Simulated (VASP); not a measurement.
# AlSi16 (a cell with a defect) in VASP: a series of runs

Runs on AlSi16 (a cell with a defect). Level: PBE. Tasks: single point.

All numbers are computed with VASP 6.6.1; they aren't measurements. Logs are shortened: lines on timing, memory, paths and dates and some standing lists are left out, and cuts for length are marked.

## Step 1: The cell of the first run

The cell holds a defect, 17 atoms: a = 7.679 Å, b = 7.679 Å, c = 7.679 Å, α = 60.00°, β = 60.00°, γ = 60.00°.

## Step 2: Single point, PBE, collinear spin

File INCAR:

```
PREC = Accurate
ENCUT = 520
EDIFF = 1E-7
ISMEAR = -1
SIGMA = 0.05
LREAL = Auto
LASPH = T
NELM = 150
ALGO = Normal
ISIF = 2
LWAVE = F
LCHARG = F
ISPIN = 2
MAGMOM = 0 0 0 0 0 0 0 0 0 0 0 0 0 0 0 0 1
LORBIT = 11
GGA = PE
NBANDS = 52
```

File KPOINTS:

```
Automatic mesh
0
Gamma
  2 2 2
```

File POSCAR:

```
AlSi16
1.0
    0.0000000000      5.4300000000      5.4300000000
    5.4300000000      0.0000000000      5.4300000000
    5.4300000000      5.4300000000      0.0000000000
Si Al
16 1
Direct
   -0.0485451197      0.0790423573     -0.0144383057
    0.1470534070      0.1651197053      0.1234438306
   -0.0062062615      0.0163351750      0.4992817680
    0.1191344383      0.1919521179      0.5902394107
    0.0572283610      0.5040976059     -0.0194935543
    0.1503683241      0.6722467772      0.1375506446
   -0.0014640884      0.5560313076      0.4818139963
    0.1333701657      0.6364088398      0.6236464088
    0.5073112339     -0.0891160221      0.0361694291
    0.5944935543      0.1181583794      0.1458747698
    0.4931123389      0.0432596685      0.5225598527
    0.6315009208      0.0895672192      0.6759392265
    0.4997145488      0.4828637201     -0.0199539595
    0.6787384899      0.4881307551      0.1481307551
    0.5071823204      0.4503867403      0.5449355433
    0.6067311234      0.6717587477      0.6026058932
    0.7452302026      0.7410128913      0.2226519337
```

Potentials or basis: VASP PAW PBE potentials, release 64 (Si, Al).

The run is started by

```
$ cat potpaw_PBE.64/Si/POTCAR potpaw_PBE.64/Al/POTCAR > POTCAR
$ mpirun -np 1 vasp_std > vasp.out
```

OUTCAR:

```text
PREC = Accurate
   ENCUT = 520
   EDIFF = 1E-7
   ISMEAR = -1
   LREAL = Auto
   LASPH = T
   NELM = 150
   ISIF = 2
   ISPIN = 2
   LORBIT = 11
   GGA = PE

 ion  position               nearest neighbor table
   1  0.951  0.079  0.986-  10 2.30   4 2.49   6 2.61   2 2.66  17 3.01
   2  0.147  0.165  0.123-   5 2.14   3 2.38   9 2.44   1 2.66
   3  0.994  0.016  0.499-  12 2.31   2 2.38   8 2.38   4 2.48
   4  0.119  0.192  0.590-   7 2.29  11 2.38   3 2.48   1 2.49
   5  0.057  0.504  0.981-   2 2.14   8 2.26  14 2.56   6 2.64  17 2.66
   6  0.150  0.672  0.138-   7 2.18  13 2.32   1 2.61   5 2.64  17 2.66
   7  0.999  0.556  0.482-   6 2.18   8 2.25   4 2.29  16 2.46  17 2.84
   8  0.133  0.636  0.624-   7 2.25   5 2.26  15 2.38   3 2.38
   9  0.507  0.911  0.036-  12 2.31  17 2.34   2 2.44  10 2.58  14 2.66
  10  0.594  0.118  0.146-   1 2.30  13 2.31  17 2.39  11 2.42   9 2.58
  11  0.493  0.043  0.523-  12 2.17  16 2.36   4 2.38  10 2.42
  12  0.632  0.090  0.676-  11 2.17  15 2.26   9 2.31   3 2.31
  13  0.500  0.483  0.980-  10 2.31   6 2.32  14 2.33  16 2.41
  14  0.679  0.488  0.148-  13 2.33   5 2.56  15 2.57  17 2.60   9 2.66
  15  0.507  0.450  0.545-  12 2.26   8 2.38  16 2.46  14 2.57  17 2.91
  16  0.607  0.672  0.603-  11 2.36  13 2.41  17 2.42  15 2.46   7 2.46
  17  0.745  0.741  0.223-   9 2.34  10 2.39  16 2.42  14 2.60   6 2.66   5 2.66   7 2.84  15 2.91
                             1 3.01

  LATTYP: Found a face centered cubic cell.
 ALAT       =    10.8600000000

  Lattice vectors:

 A1 = (   0.0000000000,   5.4300000000,   5.4300000000)
 A2 = (   5.4300000000,   0.0000000000,   5.4300000000)
 A3 = (   5.4300000000,   5.4300000000,   0.0000000000)

Analysis of symmetry for initial positions (statically):
=====================================================================
 Subroutine PRICEL returns:
 Original cell was already a primitive cell.

 Routine SETGRP: Setting up the symmetry group for a
 face centered cubic supercell.

 Subroutine GETGRP returns: Found  1 space group operations
 (whereof  1 operations were pure point group operations)
 out of a pool of 48 trial point group operations.

The static configuration has the point symmetry C_1 .

Analysis of symmetry for dynamics (positions and initial velocities):
=====================================================================
 Subroutine PRICEL returns:
 Original cell was already a primitive cell.

 Routine SETGRP: Setting up the symmetry group for a
 face centered cubic supercell.

 Subroutine GETGRP returns: Found  1 space group operations
 (whereof  1 operations were pure point group operations)
 out of a pool of 48 trial point group operations.

The dynamic configuration has the point symmetry C_1 .

Analysis of structural, dynamic, and magnetic symmetry:
=====================================================================
 Subroutine PRICEL returns:
 Original cell was already a primitive cell.

 Routine SETGRP: Setting up the symmetry group for a
 face centered cubic supercell.

 Subroutine GETGRP returns: Found  1 space group operations
 (whereof  1 operations were pure point group operations)
 out of a pool of 48 trial point group operations.

The overall configuration has the point symmetry C_1 .

 Subroutine INISYM returns: Found  1 space group operations
 (whereof  1 operations are pure point group operations),
 and found     1 'primitive' translations

----------------------------------------------------------------------------------------

                                     Primitive cell

  volume of cell :     320.2060

  direct lattice vectors                    reciprocal lattice vectors
     0.000000000  5.430000000  5.430000000    -0.092081031  0.092081031  0.092081031
     5.430000000  0.000000000  5.430000000     0.092081031 -0.092081031  0.092081031
     5.430000000  5.430000000  0.000000000     0.092081031  0.092081031 -0.092081031

  length of vectors
     7.679179644  7.679179644  7.679179644     0.159489025  0.159489025  0.159489025

  position of ions in fractional coordinates (direct lattice)
     0.951454880  0.079042357  0.985561694
     0.147053407  0.165119705  0.123443831
     0.993793739  0.016335175  0.499281768
     0.119134438  0.191952118  0.590239411
     0.057228361  0.504097606  0.980506446
     0.150368324  0.672246777  0.137550645
[... 9 lines left out ...]
     0.606731123  0.671758748  0.602605893
     0.745230203  0.741012891  0.222651934

  ion indices of the primitive-cell ions
   primitive index   ion index
                 1           1
                 2           2
                 3           3
                 4           4
                 5           5
                 6           6
[... 9 lines left out ...]
                16          16
                17          17

----------------------------------------------------------------------------------------

 KPOINTS: Automatic mesh

Automatic generation of k-mesh.
[... 76 lines left out ...]
   AEXX    =    0.0000 exact exchange contribution
   IVDW    =     0    specifies the selected vdW correction
   LEPSILON=     F    determine dielectric tensor
   LRPA    =     F    only Hartree local field effects (RPA)
 spin polarized calculation
  energy-cutoff  :      520.00
  volume of cell :      320.21
 maximum number of plane-waves:      8646
 NGX is ok and might be reduce to    60

 number of electron      67.0000000 magnetization       0.0000340

 Free energy of the ion-electron system (eV)
  ---------------------------------------------------
  ext. energy  EPLUGINS =         0.00000000
  ---------------------------------------------------
  free energy    TOTEN  =       -83.69094612 eV

  energy without entropy =      -83.62523138  energy(sigma->0) =      -83.65808875

 E-fermi :   6.6687     XC(G=0):  -9.7246

 val. band max:        6.6651551860   @ k =   0.0000   0.5000   0.0000
 cond. band min:       6.6698091572   @ k =   0.5000   0.5000   0.5000
 fundamental gap:      0.0046539713
 Fermi energy:         6.6686627041

 spin component 1

 k-point     1 :       0.0000    0.0000    0.0000
  band No.  band energies     occupation
      1      -5.9244      1.00000
      2      -3.7381      1.00000
      3      -3.5938      1.00000
      4      -3.5029      1.00000
      5      -2.9577      1.00000
      6      -2.2323      1.00000
[... 37 lines left out ...]
     44       8.5877      0.00000
     45       8.6845      0.00000
[... 294 lines left out ...]
      4      -3.9698      1.00000
      5      -3.6244      1.00000
      6      -3.2094      1.00000
[... 37 lines left out ...]
     44      10.1772      0.00000
     45      10.2870      0.00000
 Fermi energy:         6.6686627041

 spin component 2

 k-point     1 :       0.0000    0.0000    0.0000
  band No.  band energies     occupation
      1      -5.9244      1.00000
      2      -3.7381      1.00000
      3      -3.5938      1.00000
      4      -3.5029      1.00000
      5      -2.9577      1.00000
      6      -2.2323      1.00000
[... 37 lines left out ...]
     44       8.5877      0.00000
     45       8.6845      0.00000
[... 294 lines left out ...]
      4      -3.9698      1.00000
      5      -3.6244      1.00000
      6      -3.2094      1.00000
[... 37 lines left out ...]
     44      10.1772      0.00000
     45      10.2870      0.00000
 [bands above 45 left out]

------------------------ aborting loop because EDIFF is reached ----------------------------------------

  FORCE on cell =-STRESS in cart. coord.  units (eV):
  Direction    XX          YY          ZZ          XY          YZ          ZX
  --------------------------------------------------------------------------------------
  -------------------------------------------------------------------------------------
  Total        7.3533292     12.2422046      7.0847681     -0.1671893     -3.3765270      1.3024270
  in kB       36.7929919     61.2548852     35.4492246     -0.8365454    -16.8947329      6.5168012
  external PRESSURE =      44.4990339 kB  Pullay stress =       0.0000000 kB

 VOLUME and BASIS-vectors are now :
 -----------------------------------------------------------------------------
  energy-cutoff  :      520.00
  volume of cell :      320.21
      direct lattice vectors                 reciprocal lattice vectors
     0.000000000  5.430000000  5.430000000    -0.092081031  0.092081031  0.092081031
     5.430000000  0.000000000  5.430000000     0.092081031 -0.092081031  0.092081031
     5.430000000  5.430000000  0.000000000     0.092081031  0.092081031 -0.092081031

 POSITION                                       TOTAL-FORCE (eV/Angst)
 -----------------------------------------------------------------------------------
      5.78080     10.51800      5.59560        -0.690689      1.591245      1.227364
      1.56690      1.46880      1.69510        -2.314780      1.018057     -3.031305
      2.79980      8.10740      5.48500        -0.010924      0.792876      1.291659
      4.24730      3.85190      1.68920        -0.116947      0.828921     -1.749239
      8.06140      5.63490      3.04800         2.715444     -0.729669      0.879857
      4.39720      1.56340      4.46680        -1.126321     -2.478696      1.507322
[... 9 lines left out ...]
      6.91980      6.56670      6.94220         0.079542      1.133831     -0.390466
      5.23270      5.25560      8.07030        -1.295439      1.230524      0.170523
 -----------------------------------------------------------------------------------
    total drift:                               -0.004405      0.002738     -0.002961

  FREE ENERGIE OF THE ION-ELECTRON SYSTEM (eV)
  ---------------------------------------------------
  free  energy   TOTEN  =       -83.6909461197 eV

  energy  without entropy=      -83.6252313783  energy(sigma->0) =      -83.65808875

 total charge

# of ion       s       p       d       tot
------------------------------------------
    1        0.772   0.826   0.000   1.597
    2        0.770   0.895   0.000   1.665
    3        0.746   0.915   0.000   1.661
    4        0.750   0.902   0.000   1.651
    5        0.764   0.934   0.000   1.698
    6        0.773   0.902   0.000   1.675
[... 9 lines left out ...]
   16        0.760   0.914   0.000   1.674
   17        0.461   0.369   0.000   0.830
--------------------------------------------------
tot         12.718  14.916   0.000  27.635

 magnetization (x)

# of ion       s       p       d       tot
------------------------------------------
    1        0.000  -0.000   0.000   0.000
    2        0.000   0.000   0.000   0.000
    3       -0.000  -0.000   0.000  -0.000
    4       -0.000  -0.000   0.000  -0.000
    5        0.000  -0.000   0.000   0.000
    6        0.000   0.000   0.000   0.000
[... 9 lines left out ...]
   16        0.000  -0.000   0.000  -0.000
   17        0.000   0.000   0.000   0.000
--------------------------------------------------
tot          0.000   0.000   0.000   0.000
```

Run time: 22 min. Hardware: 1 thread of Intel Xeon 8259CL, shared host; peak memory 0.71 GiB.

Results:

| Property | Result |
| --- | --- |
| Free energy | -83.6909 eV |
| Pressure | 4.4 GPa |
| Largest force | 3.948 eV/Å |
| Net moment | 0.00 μB per cell |
| Valence electrons inside the program's atomic spheres | Si 1.60, 1.67, 1.66, 1.65, 1.70, 1.68, 1.74, 1.71, 1.69, 1.75, 1.61, 1.64 (each value once); Al 0.83 |

Forces on the atoms (eV/Å):
```
Si  -0.691  1.591  1.227
Si  -2.315  1.018 -3.031
Si  -0.011  0.793  1.292
Si  -0.117  0.829 -1.749
Si   2.715 -0.730  0.880
Si  -1.126 -2.479  1.507
Si   1.036  0.083 -1.974
Si   0.003  0.179  1.273
Si   0.702 -1.234 -0.494
Si   0.772 -0.329  0.054
Si  -1.402 -2.236 -1.222
Si   0.495  1.404  0.704
Si   0.292 -0.560  0.354
Si   0.498  0.534  0.324
Si   0.365 -1.228  1.074
Si   0.080  1.134 -0.390
Al  -1.295  1.231  0.171
```

Levels at points of the mesh, in eV from the Fermi level:
Spin up:
| k point | band 31 | band 32 | band 33 | band 34 | band 35 | band 36 |
| --- | --- | --- | --- | --- | --- | --- |
| (0.00, 0.00, 0.00) | -0.75 | -0.58 | -0.36 | -0.31 | -0.08 | -0.01 |
| (0.50, 0.00, 0.00) | -1.02 | -0.50 | -0.05 | 0.06 | 0.21 | 0.75 |
| (0.00, 0.50, 0.00) | -0.88 | -0.59 | -0.34 | 0.00 | 0.37 | 0.72 |
| (0.00, 0.00, 0.50) | -1.20 | -1.14 | -0.30 | -0.14 | 0.54 | 0.78 |
| (0.50, 0.50, 0.50) | -0.96 | -0.84 | -0.39 | 0.00 | 0.48 | 0.70 |
| (0.50, 0.50, 0.00) | -1.57 | -0.94 | -0.09 | 0.18 | 1.10 | 1.19 |
| (0.00, 0.50, 0.50) | -1.41 | -1.11 | -0.13 | 0.44 | 1.03 | 1.28 |
| (0.50, 0.00, 0.50) | -1.37 | -1.04 | -0.09 | 0.21 | 0.90 | 1.23 |
Spin down:
| k point | band 31 | band 32 | band 33 | band 34 | band 35 | band 36 |
| --- | --- | --- | --- | --- | --- | --- |
| (0.00, 0.00, 0.00) | -0.75 | -0.58 | -0.36 | -0.31 | -0.08 | -0.01 |
| (0.50, 0.00, 0.00) | -1.02 | -0.50 | -0.05 | 0.06 | 0.21 | 0.75 |
| (0.00, 0.50, 0.00) | -0.88 | -0.59 | -0.34 | 0.00 | 0.37 | 0.72 |
| (0.00, 0.00, 0.50) | -1.20 | -1.14 | -0.30 | -0.14 | 0.54 | 0.78 |
| (0.50, 0.50, 0.50) | -0.96 | -0.84 | -0.39 | 0.00 | 0.48 | 0.70 |
| (0.50, 0.50, 0.00) | -1.57 | -0.94 | -0.09 | 0.18 | 1.10 | 1.19 |
| (0.00, 0.50, 0.50) | -1.41 | -1.11 | -0.13 | 0.44 | 1.03 | 1.28 |
| (0.50, 0.00, 0.50) | -1.37 | -1.04 | -0.09 | 0.21 | 0.90 | 1.23 |

Caveat: the k points lie up to 0.50 Å⁻¹ apart; the atoms stand as in a frame of molecular dynamics.

## Step 3: Single point, PBE, collinear spin

File INCAR:

```
PREC = Accurate ; ENCUT = 520
EDIFF = 1E-6 ; ISMEAR = -1
SIGMA = 0.05 ; LREAL = Auto
LASPH = True ; NELM = 150
ALGO = Normal ; ISIF = 2
LWAVE = False ; LCHARG = False
ISPIN = 2 ; MAGMOM = 0 0 0 0 0 0 0 0 0 0 0 0 0 0 0 0 1
LORBIT = 11 ; GGA = PE
NBANDS = 52
```

KPOINTS is that of step 2.

File POSCAR:

```
AlSi16
1.0
    0.0000000000      5.4300000000      5.4300000000
    5.4300000000      0.0000000000      5.4300000000
    5.4300000000      5.4300000000      0.0000000000
Si Al
16 1
Direct
   -0.0826335175      0.1079189687      0.0306445672
    0.1590147330      0.1135451197      0.1486648250
    0.0018324125      0.0095856354      0.5593646409
    0.1548342541      0.1679650092      0.6211325967
    0.0700000000      0.4788950276     -0.0335911602
    0.1041436464      0.7172928177      0.1256353591
    0.0059668508      0.5351933702      0.4693370166
    0.1210497238      0.6279558011      0.6250460405
    0.5192817680     -0.0760773481     -0.0038858195
    0.5503591160      0.1491804788      0.1045580110
    0.5165837937      0.0071731123      0.4914456722
    0.6338858195      0.1057826888      0.6383609576
    0.5006998158      0.5070165746     -0.0023756906
    0.7019889503      0.5213443831      0.1250092081
    0.4941620626      0.4659300184      0.5340883978
    0.6158287293      0.6282044199      0.6235267035
    0.7481123389      0.7507274401      0.2448342541
```

Potentials or basis: VASP PAW PBE potentials, release 64 (Si, Al).

The run is started by

```
$ cat potpaw_PBE.64/Si/POTCAR potpaw_PBE.64/Al/POTCAR > POTCAR
$ mpirun -np 1 vasp_std > vasp.out
```

It took 19 min on 1 thread of Intel Xeon 8259CL, shared host; peak memory 0.7 GiB.

The run converged. Its results:

```yaml
Free_energy: -83.8865 eV
Pressure: 3.3 GPa
Largest_force: 3.139 eV/Å
Net_moment: 0.00 μB per cell
Valence_electrons_inside_the_program's_atomic_spheres: Si 1.59, 1.62, 1.64, 1.67, 1.68, 1.72, 1.71, 1.66, 1.65, 1.70 (each value once); Al 0.83
```

Forces in eV/Å, atoms in the order of the input:
```
Si  -0.847  0.216  0.680
Si   0.373  0.405 -0.786
Si  -1.530 -0.434  0.459
Si   0.917 -0.007 -1.629
Si   1.784  1.770 -0.346
Si  -2.418 -0.390  1.963
Si   0.865  0.944 -1.428
Si  -0.066 -0.828  1.705
Si   0.384  0.329 -0.692
Si   0.308  0.802 -0.257
Si  -0.806 -0.777 -0.099
Si  -0.433  0.622  0.426
Si   0.692 -1.289 -0.432
Si   0.953  0.269 -0.396
Si  -0.186 -1.004  0.968
Si   0.546  0.917 -0.103
Al  -0.536 -1.546 -0.032
```

Stress tensor (GPa, compression positive):
```
 0.97  1.81  0.29
 1.81  4.63 -0.10
 0.29 -0.10  4.29
```

Levels at points of the mesh, in eV from the Fermi level:
Spin up:
| k point | band 31 | band 32 | band 33 | band 34 | band 35 | band 36 |
| --- | --- | --- | --- | --- | --- | --- |
| (0.00, 0.00, 0.00) | -1.03 | -0.73 | -0.64 | -0.27 | 0.17 | 0.20 |
| (0.50, 0.00, 0.00) | -0.96 | -0.58 | -0.53 | -0.15 | 0.02 | 0.58 |
| (0.00, 0.50, 0.00) | -0.99 | -0.78 | -0.42 | -0.23 | 0.35 | 0.77 |
| (0.00, 0.00, 0.50) | -1.27 | -1.08 | -0.19 | -0.09 | 0.38 | 0.64 |
| (0.50, 0.50, 0.50) | -1.03 | -0.90 | -0.48 | 0.02 | 0.35 | 0.71 |
| (0.50, 0.50, 0.00) | -1.64 | -1.04 | 0.07 | 0.21 | 0.84 | 1.02 |
| (0.00, 0.50, 0.50) | -1.48 | -1.42 | -0.17 | 0.12 | 1.06 | 1.20 |
| (0.50, 0.00, 0.50) | -1.36 | -1.11 | -0.19 | 0.11 | 0.88 | 1.00 |
Spin down:
```csv
k point,band 29,band 30,band 31,band 32,band 33,band 34,band 35,band 36,band 37,band 38
"(0.00, 0.00, 0.00)",-1.29,-1.15,-1.03,-0.73,-0.64,-0.27,0.17,0.20,0.35,0.48
"(0.50, 0.00, 0.00)",-1.57,-1.38,-0.96,-0.58,-0.53,-0.15,0.02,0.58,0.93,1.15
"(0.00, 0.50, 0.00)",-1.30,-1.25,-0.99,-0.78,-0.42,-0.23,0.35,0.77,0.87,1.06
"(0.00, 0.00, 0.50)",-1.60,-1.42,-1.27,-1.08,-0.19,-0.09,0.38,0.64,0.86,1.01
"(0.50, 0.50, 0.50)",-1.46,-1.27,-1.03,-0.90,-0.48,0.02,0.35,0.71,0.95,1.17
"(0.50, 0.50, 0.00)",-1.88,-1.77,-1.64,-1.04,0.07,0.21,0.84,1.02,1.31,1.45
"(0.00, 0.50, 0.50)",-1.87,-1.73,-1.48,-1.42,-0.17,0.12,1.06,1.20,1.38,1.54
"(0.50, 0.00, 0.50)",-1.83,-1.62,-1.36,-1.11,-0.19,0.11,0.88,1.00,1.30,1.45
```

Caveat: the k points lie up to 0.50 Å⁻¹ apart; the atoms stand as in a frame of molecular dynamics.
